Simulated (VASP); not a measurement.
Runs of VASP 6.6.1 on HgTe. The structure is that of space group P3_221 (No. 154), or close to it. The cells are those of the table. 

```tsv
cell	gap on the mesh (eV)	pressure (GPa)	largest force (eV/Å)
a = 4.343, b = 4.343, c = 10.496 Å, angles 90.0, 90.0, 120.0°, 6 atoms	0.09	2.6	(a)
a = 4.343, b = 4.343, c = 10.622 Å, angles 90.0, 90.0, 120.0°, 6 atoms	-	1.4	(b)
a = 4.614, b = 4.614, c = 10.127 Å, angles 90.0, 90.0, 120.0°, 6 atoms	0.39	-1.0	0.12
a = 4.524, b = 4.524, c = 10.250 Å, angles 90.0, 90.0, 120.0°, 6 atoms	0.41	(c)	(d)
```

Alike in all rows: task single point; level PBE+D3(BJ); potentials or basis VASP PAW PBE potentials, release 64 (Hg, Te); no spin polarisation; k mesh 12 × 12 × 4; cutoff (eV) 520; smearing gaussian 0.02 eV.

Question: Estimate the missing entries.

Answer: (a) 0.21; (b) 0.02; (c) 0.1; (d) 0.03.

Caveats: spin-orbit coupling is left out, which moves the levels of the heavy elements; pairwise dispersion overbinds metals, which lowers pressure and volume (some runs).

A k mesh can miss the band edges, and the runs leave out spin-orbit coupling on Hg, Te.

Timing: 4 timed runs behind this (PBE+D3(BJ) single point; inputs of 6 atoms) took 3.8 to 9.8 min of wall time each, on one MPI rank of various AMD EPYC and Intel Xeon processors. Launch command: `mpirun -np 1 vasp_std > vasp.out`. The hosts were shared with other jobs.
